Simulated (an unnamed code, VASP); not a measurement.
## Ru: VASP beside the unnamed code

```
CELL_PARAMETERS angstrom
2.68951 0.00000 0.00000
-1.34475 2.32918 0.00000
0.00000 0.00000 4.25193
ATOMIC_POSITIONS crystal
Ru 0.00000 0.00000 0.00000
Ru 0.33333 0.66667 0.50000
```

Alike in both runs: functional PBEsol; k mesh 18 × 18 × 10; occupations gaussian, width 0.1 eV; no spin polarisation.

The unnamed code relaxed the structure, and its values are those at the end. VASP's run is a single point on that final structure, the one shown.

|  | VASP | unnamed code |
| --- | --- | --- |
| version | VASP 6.6.1 | unnamed code |
| potentials or method | VASP PAW PBE potentials, release 64 (Ru_pv) | scalar-relativistic, plane waves, PAW |
| plane-wave cutoff (eV) | 520 | 420 |
| valence electrons in the cell | 28 | 32 |

The unnamed code gave:

```
gap on the k mesh at the Fermi level (eV) : none
pressure (GPa)                            : 0.0
```

Question: What did VASP give for the same quantities?

Answer: gap on the k mesh at the Fermi level (eV): none; pressure (GPa): -0.1.

VASP's potentials were made for PBE, not for PBEsol. A gap of «none» marks a metal or a gap that the smearing closes. With one functional, cell and mesh, what is left measures potentials, basis and numerics. VASP's potentials hold 28 valence electrons a cell and the unnamed code's 32, so a difference there can come from the potentials and not from the codes.

Run times:

- unnamed code: 113 s of wall time on 1 thread of an Intel Xeon at 2.5 GHz (Skylake/Cascade Lake), started by `dft run input.yaml --threads 1 --pin off --max-ram 2560MiB --backend cpu --events-out ev --progress --plain --runs-dir out`.

Each run was timed once on a shared host, so it is rough. The unnamed code's time covers its whole relaxation, of 6 steps. The unnamed code was a development build.
